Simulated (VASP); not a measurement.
# RuW9 (v1.s) in VASP: single point with PBE

Aim: the single point of RuW9 (v1.s) with PBE.

Program: VASP 6.6.1. These are calculated values, not measurements. Logs are shortened: lines on timing, memory, paths and dates and some standing lists are left out, and cuts for length are marked.

### Step 1. The cell of the first run

The cell holds a slab with vacuum, 10 atoms: a = 3.184 Å, b = 4.502 Å, c = 21.005 Å, α = 90.00°, β = 90.00°, γ = 90.00°.

### Step 2. Single point, PBE

The input, INCAR:

```
SYSTEM = RuW9
PREC = Accurate ; ENCUT = 520
EDIFF = 1E-6 ; ISMEAR = 1
SIGMA = 0.1 ; LREAL = .False.
LASPH = .True. ; NELM = 100
ALGO = Normal ; ISIF = 2
LWAVE = .False. ; LCHARG = .False.
LDIPOL = .True. ; IDIPOL = 3
DIPOL = 0.5 0.5 0.500 ; GGA = PE
NBANDS = 81
```

The input, KPOINTS:

```
regular mesh
0
Gamma
  12 8 1
  0 0 0
```

The input, POSCAR:

```
RuW9
1.0
    1.8381193119      2.5994932959      0.0000000000
   -3.6762387237      2.5994932951      0.0000000000
    0.0000000000      0.0000000000     21.0048631033
W Ru
9 1
Direct
    0.0000000000      0.0000000000      0.2896425538
    0.5000000000      0.5000000000      0.2902877499
    0.5000000000      1.0000000000      0.3929589031
    1.0000000000      0.5000000000      0.3931560094
    0.0000000000      1.0000000000      0.5005117862
    0.5000000000      0.5000000000      0.5003356911
    0.5000000000      1.0000000000      0.6068118304
    0.0000000000      0.5000000000      0.6091953958
    0.5000000000      0.5000000000      0.7111866407
    0.0000000000      1.0000000000      0.7059278748
```

Potentials or basis: VASP PAW PBE potentials, release 64 (W_sv, Ru_pv).

Started as:

```console
$ cat potpaw_PBE.64/W_sv/POTCAR potpaw_PBE.64/Ru_pv/POTCAR > POTCAR
$ mpirun -np 1 vasp_std > vasp.out
```

OUTCAR:

```text
SYSTEM = RuW9
   PREC = Accurate
   ENCUT = 520
   EDIFF = 1E-6
   ISMEAR = 1
   LREAL = .False.
   LASPH = .True.
   NELM = 100
   ISIF = 2
   GGA = PE

 ion  position               nearest neighbor table
   1  0.000  0.000  0.290-   3 2.69   3 2.69   2 2.76   2 2.76   2 2.76   2 2.76   4 3.13   4 3.13

   2  0.500  0.500  0.290-   4 2.68   4 2.68   1 2.76   1 2.76   1 2.76   1 2.76   3 3.12   3 3.12

   3  0.500  0.000  0.393-   1 2.69   1 2.69   4 2.76   4 2.76   4 2.76   4 2.76   5 2.76   5 2.76
                             2 3.12   2 3.12   6 3.19   6 3.19
   4  0.000  0.500  0.393-   2 2.68   2 2.68   3 2.76   3 2.76   3 2.76   3 2.76   6 2.76   6 2.76
                             1 3.13   1 3.13   5 3.19   5 3.19
   5  0.000  0.000  0.501-   7 2.74   7 2.74   6 2.76   6 2.76   6 2.76   6 2.76   3 2.76   3 2.76
                             4 3.19   4 3.19   8 3.21   8 3.21
   6  0.500  0.500  0.500-   5 2.76   5 2.76   5 2.76   5 2.76   4 2.76   4 2.76   8 2.79   8 2.79
                             7 3.17   7 3.17   3 3.19   3 3.19
   7  0.500  0.000  0.607-  10 2.62  10 2.62   5 2.74   5 2.74   8 2.76   8 2.76   8 2.76   8 2.76
                             9 3.14   9 3.14   6 3.17   6 3.17
   8  0.000  0.500  0.609-   9 2.67   9 2.67   7 2.76   7 2.76   7 2.76   7 2.76   6 2.79   6 2.79
                            10 3.03  10 3.03   5 3.21   5 3.21
   9  0.500  0.500  0.711-   8 2.67   8 2.67  10 2.76  10 2.76  10 2.76  10 2.76   7 3.14   7 3.14

  10  0.000  0.000  0.706-   7 2.62   7 2.62   9 2.76   9 2.76   9 2.76   9 2.76   8 3.03   8 3.03

  LATTYP: Found a simple orthorhombic cell.
 ALAT       =     3.1837160678
 B/A-ratio  =     1.4142135814
 C/A-ratio  =     6.5975930818

  Lattice vectors:

 A1 = (   1.8381193119,   2.5994932959,   0.0000000000)
 A2 = (  -3.6762387237,   2.5994932951,   0.0000000000)
 A3 = (   0.0000000000,   0.0000000000,  21.0048631033)

Analysis of symmetry for initial positions (statically):
=====================================================================
 Subroutine PRICEL returns:
 Original cell was already a primitive cell.

 Routine SETGRP: Setting up the symmetry group for a
 simple orthorhombic supercell.

 Subroutine GETGRP returns: Found  4 space group operations
 (whereof  4 operations were pure point group operations)
 out of a pool of  8 trial point group operations.

The static configuration has the point symmetry C_2v.

Analysis of symmetry for dynamics (positions and initial velocities):
=====================================================================
 Subroutine PRICEL returns:
 Original cell was already a primitive cell.

 Routine SETGRP: Setting up the symmetry group for a
 simple orthorhombic supercell.

 Subroutine GETGRP returns: Found  4 space group operations
 (whereof  4 operations were pure point group operations)
 out of a pool of  8 trial point group operations.

The dynamic configuration has the point symmetry C_2v.

 Subroutine INISYM returns: Found  4 space group operations
 (whereof  4 operations are pure point group operations),
 and found     1 'primitive' translations

----------------------------------------------------------------------------------------

                                     Primitive cell

  volume of cell :     301.0950

  direct lattice vectors                    reciprocal lattice vectors
     1.838119312  2.599493296  0.000000000     0.181344772  0.256460239  0.000000000
    -3.676238724  2.599493295  0.000000000    -0.181344772  0.128230116  0.000000000
     0.000000000  0.000000000 21.004863103     0.000000000  0.000000000  0.047608023

  length of vectors
     3.183716068  4.502454502 21.004863103     0.314098361  0.222101078  0.047608023

  position of ions in fractional coordinates (direct lattice)
     0.000000000  0.000000000  0.289642554
     0.500000000  0.500000000  0.290287750
     0.500000000  0.000000000  0.392958903
     0.000000000  0.500000000  0.393156009
     0.000000000  0.000000000  0.500511786
     0.500000000  0.500000000  0.500335691
     0.500000000  0.000000000  0.606811830
     0.000000000  0.500000000  0.609195396
     0.500000000  0.500000000  0.711186641
     0.000000000  0.000000000  0.705927875

  ion indices of the primitive-cell ions
   primitive index   ion index
                 1           1
                 2           2
                 3           3
                 4           4
                 5           5
                 6           6
                 7           7
                 8           8
                 9           9
                10          10

----------------------------------------------------------------------------------------

 KPOINTS: regular mesh

Automatic generation of k-mesh.
 Grid dimensions read from file:
 generate k-points for:   12    8    1

 Generating k-lattice:

  Cartesian coordinates                     Fractional coordinates (reciprocal lattice)
     0.015112064  0.021371687  0.000000000     0.083333333  0.000000000  0.000000000
    -0.022668096  0.016028765  0.000000000     0.000000000  0.125000000  0.000000000
     0.000000000  0.000000000  0.047608023     0.000000000  0.000000000  1.000000000

  Length of vectors
     0.026174863  0.027762635  0.047608023

  Shift w.r.t. Gamma in fractional coordinates (k-lattice)
     0.000000000  0.000000000  0.000000000

 Subroutine IBZKPT returns following result:
 ===========================================

 Found     35 irreducible k-points:

 Following reciprocal coordinates:
            Coordinates               Weight
  0.000000  0.000000  0.000000      1.000000
  0.083333  0.000000  0.000000      2.000000
  0.166667  0.000000  0.000000      2.000000
  0.250000  0.000000  0.000000      2.000000
  0.333333  0.000000  0.000000      2.000000
  0.416667  0.000000  0.000000      2.000000
[... 16 lines left out ...]
  0.083333  0.375000  0.000000      4.000000
  0.166667  0.375000  0.000000      4.000000
 [... further k-points ...]
   k-points           NKPTS =     35   k-points in BZ     NKDIM =     35   number of bands    NBANDS=     81
   number of dos      NEDOS =    301   number of ions     NIONS =     10
   total plane-waves  NPLWV = 138240
   dimension x,y,z NGX =    24 NGY =   36 NGZ =  160
   dimension x,y,z NGXF=    48 NGYF=   72 NGZF=  320
   ions per type =               9   1
   NGX,Y,Z   is equivalent  to a cutoff of  12.53, 13.29, 12.66 a.u.
   NGXF,Y,Z  is equivalent  to a cutoff of  25.06, 26.58, 25.33 a.u.
 SYSTEM =  RuW9
   PREC   = accura    normal or accurate (medium, high low for compatibility)
   ISTART =      0    job   : 0-new  1-cont  2-samecut
   ICHARG =      2    charge: 1-file 2-atom 10-const
   ISPIN  =      1    spin polarized calculation?
   LNONCOLLINEAR =      F non collinear calculations
   LSORBIT =      F    spin-orbit coupling
   LASPH  =      T    aspherical Exc in radial PAW
   ENCUT  =  520.0 eV  38.22 Ry    6.18 a.u.   5.92  8.37 39.06*2*pi/ulx,y,z
   NELM   =    100;   NELMIN=  2; NELMDL= -5     # of ELM steps
   EDIFF  = 0.1E-05   stopping-criterion for ELM
   LREAL  =      F    real-space projection
   EDIFFG = 0.1E-04   stopping-criterion for IOM
   NSW    =      0    number of steps for IOM
   IBRION =     -1    ionic relax: 0-MD 1-quasi-New 2-CG
   NFREE  =      0    steps in history (QN), initial steepest desc. (CG)
   ISIF   =      2    stress and relaxation
   ISYM   =      2    0-nonsym 1-usesym 2-fastsym
   POTIM  = 0.5000    time-step for ionic-motion
   TEBEG  =    0.0;   TEEND  =   0.0 temperature during run
   PSTRESS=    0.0 pullay stress
   NELECT =     140.0000    total number of electrons
   NUPDOWN=      -1.0000    fix difference up-down
   EMIN   =  10.00;   EMAX   =-10.00  energy-range for DOS
   EFERMI =   0.00;   METHOD = LEGACY
   ISMEAR =     1;   SIGMA  =   0.10  broadening in eV -4-tet -1-fermi 0-gaus
   EFERMI_NEDOS =   21; number of points for ismear=-14 and -15
   IALGO  =     38    algorithm
   IMIX   =      4    mixing-type and parameters
     AMIX     =   0.40;   BMIX     =  1.00
     AMIX_MAG =   1.60;   BMIX_MAG =  1.00
  volume/ion in A,a.u.               =      30.11       203.19
  Fermi-wavevector in a.u.,A,eV,Ry     =   1.268283  2.396708 21.885556  1.608543
  Thomas-Fermi vector in A             =   2.401386
   LORBIT       =      0    0 simple, 1 ext, 2 COOP (PROOUT), +10 PAW based schemes
   GGA     = PE    functional components
   LHFCALC =     F    Hartree Fock is set to
   AEXX    =    0.0000 exact exchange contribution
   IVDW    =     0    specifies the selected vdW correction
   LEPSILON=     F    determine dielectric tensor
   LRPA    =     F    only Hartree local field effects (RPA)
 non-spin polarized calculation
 Methfessel and Paxton  Order N= 1 SIGMA  =   0.10
  energy-cutoff  :      520.00
  volume of cell :      301.09
 maximum number of plane-waves:      8184
 NGX is ok and might be reduce to    24
   NGX = 11   NGY = 17   NGZ = 79

 dipolmoment           0.000000      0.000000      0.072924 electrons x Angstroem

 number of electron     139.9999979 magnetization

 dipolmoment           0.000000      0.000000     -0.010328 electrons x Angstroem

 Free energy of the ion-electron system (eV)
  ---------------------------------------------------
  ext. energy  EPLUGINS =         0.00000000
  ---------------------------------------------------
  free energy    TOTEN  =      -120.08641668 eV

  energy without entropy =     -120.08597770  energy(sigma->0) =     -120.08627035

 E-fermi :   3.8393     XC(G=0):  -8.1425

 val. band max:        3.8290679605   @ k =   0.5000   0.3750   0.0000
 cond. band min:       3.8410128098   @ k =  -0.0000   0.1250   0.0000
 fundamental gap:      0.0119448493
 Fermi energy:         3.8393342460

 k-point     1 :       0.0000    0.0000    0.0000
  band No.  band energies     occupation
      1     -70.5708      2.00000
      2     -70.5418      2.00000
      3     -70.3361      2.00000
      4     -70.2741      2.00000
      5     -70.2360      2.00000
      6     -70.2140      2.00000
[... 73 lines left out ...]
     80       5.7414     -0.00000
     81       5.7771     -0.00000

 k-point     2 :       0.0833    0.0000    0.0000
  band No.  band energies     occupation
      1     -70.5695      2.00000
      2     -70.5409      2.00000
      3     -70.3327      2.00000
      4     -70.2726      2.00000
      5     -70.2360      2.00000
      6     -70.2143      2.00000
[... 73 lines left out ...]
     80       5.7955     -0.00000
     81       5.8781      0.00000
[... 1762 lines left out ...]
     80       4.7960     -0.00000
     81       5.0060     -0.00000

 k-point    24 :       0.1667    0.3750    0.0000
  band No.  band energies     occupation
      1     -70.5625      2.00000
      2     -70.5354      2.00000
      3     -70.2927      2.00000
      4     -70.2662      2.00000
      5     -70.2434      2.00000
      6     -70.2220      2.00000
[... 73 lines left out ...]
     80       5.2650     -0.00000
     81       5.4283     -0.00000

 [... further k-points ...]

------------------------ aborting loop because EDIFF is reached ----------------------------------------

 vacuum level on the upper side and lower side of the slab       (xc-potential included)        -0.409        -0.313

  FORCE on cell =-STRESS in cart. coord.  units (eV):
  Direction    XX          YY          ZZ          XY          YZ          ZX
  --------------------------------------------------------------------------------------
  -------------------------------------------------------------------------------------
  Total       -7.4527830     -8.6943142      0.3941193     -1.7557902      0.0000000      0.0000000
  in kB      -39.6575191    -46.2639165      2.0971754     -9.3428564      0.0000000      0.0000000
  external PRESSURE =     -27.9414201 kB  Pullay stress =       0.0000000 kB

 VOLUME and BASIS-vectors are now :
 -----------------------------------------------------------------------------
  energy-cutoff  :      520.00
  volume of cell :      301.09
      direct lattice vectors                 reciprocal lattice vectors
     1.838119312  2.599493296  0.000000000     0.181344772  0.256460239  0.000000000
    -3.676238724  2.599493295  0.000000000    -0.181344772  0.128230116  0.000000000
     0.000000000  0.000000000 21.004863103     0.000000000  0.000000000  0.047608023

 POSITION                                       TOTAL-FORCE (eV/Angst)
 -----------------------------------------------------------------------------------
      0.00000      0.00000      6.08390        -0.000000     -0.000000     -0.030497
     -0.91906      2.59949      6.09745        -0.000000      0.000000     -0.031954
      0.91906      1.29975      8.25405        -0.000000      0.000000      0.001769
     -1.83812      1.29975      8.25819        -0.000000      0.000000      0.002995
      0.00000      0.00000     10.51318        -0.000000      0.000000      0.001695
     -0.91906      2.59949     10.50948         0.000000      0.000000      0.003470
      0.91906      1.29975     12.74600         0.000000      0.000000     -0.005803
     -1.83812      1.29975     12.79607        -0.000000      0.000000     -0.006973
     -0.91906      2.59949     14.93838        -0.000000     -0.000000      0.027243
      0.00000      0.00000     14.82792        -0.000000      0.000000      0.038055
 -----------------------------------------------------------------------------------
    total drift:                               -0.000000      0.000000     -0.002953

  FREE ENERGIE OF THE ION-ELECTRON SYSTEM (eV)
  ---------------------------------------------------
  free  energy   TOTEN  =      -120.0864166772 eV

  energy  without entropy=     -120.0859776972  energy(sigma->0) =     -120.08627035

 vacuum level on the upper side and lower side of the slab         8.171         8.269
```

Run time: 20 min. Hardware: 1 thread of AMD EPYC 9R45 (Zen 5), shared host; peak memory 0.72 GiB.

Results:

| Property | Result |
| --- | --- |
| Free energy | -120.0864 eV |
| Largest force | 0.038 eV/Å |
| Band gap on the k mesh | zero (band 70 reaches 4.84 eV, above the bottom of band 71 at 3.01 eV) |

Forces on the atoms (eV/Å):
```
W    0.000  0.000 -0.030
W    0.000  0.000 -0.032
W    0.000  0.000  0.002
W    0.000  0.000  0.003
W    0.000  0.000  0.002
W    0.000  0.000  0.003
W    0.000  0.000 -0.006
W    0.000  0.000 -0.007
W    0.000  0.000  0.027
Ru   0.000  0.000  0.038
```

Levels at points of the mesh, in eV from the Fermi level:
```csv
k point,band 66,band 67,band 68,band 69,band 70,band 71,band 72,band 73,band 74,band 75
"(0.00, 0.00, 0.00)",-0.71,-0.24,0.01,0.11,0.50,0.53,0.76,0.87,1.24,1.30
"(0.50, 0.00, 0.00)",-1.61,-1.49,-1.23,-1.14,-0.85,-0.83,0.08,0.25,0.39,1.25
"(0.00, 0.50, 0.00)",-0.99,-0.78,-0.71,-0.64,-0.63,-0.37,-0.24,-0.19,0.05,0.07
"(0.50, 0.50, 0.00)",0.22,0.36,0.41,0.81,1.00,1.12,1.28,1.59,1.78,1.80
```

Caveat: spin-orbit coupling is left out, which moves the levels of the heavy elements.
